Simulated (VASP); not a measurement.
A run of VASP 6.6.1:

Contents of POSCAR:

```
PbSe
1.0
    0.0000000000      3.0887022195      2.9960411529
    3.0887022195      0.0000000000      2.9960411529
    3.0887022195      3.0887022195      0.0000000000
Pb Se
1 1
Direct
    0.0000000000      0.0000000000      0.0000000000
    0.5000000000      0.5000000000      0.5000000000
```

The input INCAR.step1:

```
SYSTEM = PbSe
ALGO     = Normal         ! electronic algorithm
EDIFF    = 1E-4           ! SCF threshold, eV
ENCUT    = 520            ! plane-wave cutoff, eV
GGA      = PE             ! functional
GGA_COMPAT= .False.      
ISMEAR   = -1             ! smearing method
LASPH    = .True.         ! aspherical terms in the spheres
LCHARG   = .False.        ! write CHGCAR
LNONCOLLINEAR= .True.         ! non-collinear magnetism
LREAL    = .False.        ! projectors in reciprocal space
LSORBIT  = .True.         ! spin-orbit coupling
LWAVE    = .True.         ! write WAVECAR
MAGMOM   = 0 0 0 0 0 0    ! initial moments
NBANDS   = 32             ! bands
NELM     = 150            ! most SCF steps
PREC     = Accurate       ! precision mode
SIGMA    = 0.02           ! smearing width, eV
```

The input INCAR.step2:

```
SYSTEM = PbSe
ALGO     = Normal         ! electronic algorithm
EDIFF    = 1E-6           ! SCF threshold, eV
ENCUT    = 520            ! plane-wave cutoff, eV
GGA_COMPAT= .False.      
ISIF     = 2              ! what is computed and relaxed
ISMEAR   = -1             ! smearing method
ISTART   = 1            
LASPH    = .True.         ! aspherical terms in the spheres
LCHARG   = .True.         ! write CHGCAR
LMIXTAU  = .True.       
LNONCOLLINEAR= .True.         ! non-collinear magnetism
LORBIT   = 11             ! projections on sites
LORBMOM  = .True.       
LREAL    = .False.        ! projectors in reciprocal space
LSORBIT  = .True.         ! spin-orbit coupling
LVHAR    = .True.       
LWAVE    = .False.        ! write WAVECAR
MAGMOM   = 0 0 0 0 0 0    ! initial moments
METAGGA  = R2SCAN         ! meta-GGA
NBANDS   = 32             ! bands
NELM     = 150            ! most SCF steps
PREC     = Accurate       ! precision mode
SIGMA    = 0.02           ! smearing width, eV
```

File KPOINTS:

```
k-points
0
Gamma
  8 8 8
  0 0 0
```

Potentials or basis: VASP PAW PBE potentials, release 64 (Pb_d, Se).

Run with:

```console
$ cat potpaw_PBE.64/Pb_d/POTCAR potpaw_PBE.64/Se/POTCAR > POTCAR
$ cp INCAR.step1 INCAR
$ mpirun -np 1 vasp_ncl > vasp.out
$ cp INCAR.step2 INCAR
$ mpirun -np 1 vasp_ncl > vasp.out
```

Hardware: 1 thread of Intel(R) Xeon(R) Platinum 8488C (Sapphire Rapids), on a shared host.

Question: Estimate the wall time of this run.

Answer: It took 11 min on 1 thread of Intel(R) Xeon(R) Platinum 8488C (Sapphire Rapids), with other jobs on the host, peak memory 0.46 GiB. Counts: k points 59.
